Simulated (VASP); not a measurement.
MgO: single point with PBEsol

The system is MgO.

```
Mg O
1.0
     3.28359    0.00000    0.00000
    -1.64179    2.84367    0.00000
     0.00000    0.00000    5.72185
Mg O
2 2
Direct
  0.33333 0.66667 0.25000
  0.66667 0.33333 0.75000
  0.00000 0.00000 0.50000
  0.00000 0.00000 0.00000
```

This cell differs from its parent crystal: Ba replaced by Mg, lengths x 0.842, strained.

- Program: VASP 6.6.1
- Task: single point
- Functional: PBEsol
- Potentials or basis: VASP PAW PBE potentials, release 64 (Mg, O)
- Cutoff: 600 eV
- k mesh: 9 × 9 × 6
- Occupations: gaussian, width 0.02 eV
- Spin: no spin polarisation
- Dipole correction: no
- Further INCAR settings: ALGO = Normal; EDIFF = 1e-06; NBANDS = 16

```json
{
 "Pressure": "-25.3 GPa",
 "Band gap on the k mesh": "0.91 eV (least direct gap 1.18 eV)"
}
```

Stress tensor (GPa, compression positive):
```
-25.00   0.00   0.00
  0.00 -25.00   0.00
  0.00   0.00 -25.90
```

Levels at points of the mesh, in eV from the valence-band top:
```tsv
k point	band 5	band 6	band 7	band 8	band 9	band 10	band 11	band 12
(0.00, 0.00, 0.00)	-0.85	-0.39	-0.39	-0.27	0.91	5.76	6.69	11.64
(0.00, 0.00, 0.50)	-0.63	-0.63	-0.63	-0.63	3.11	3.11	9.87	9.87
```

It took 31 s on 1 thread of AMD EPYC 7R43 64-Core Processor (Zen 3) (shared host), peak memory 0.17 GiB.

Caveat: the cell differs from its parent crystal (Ba replaced by Mg, lengths x 0.842, strained); the cell stands under tension; the PAW data sets were made with another functional, which shifts forces and pressure a little. A k mesh can miss the band edges.
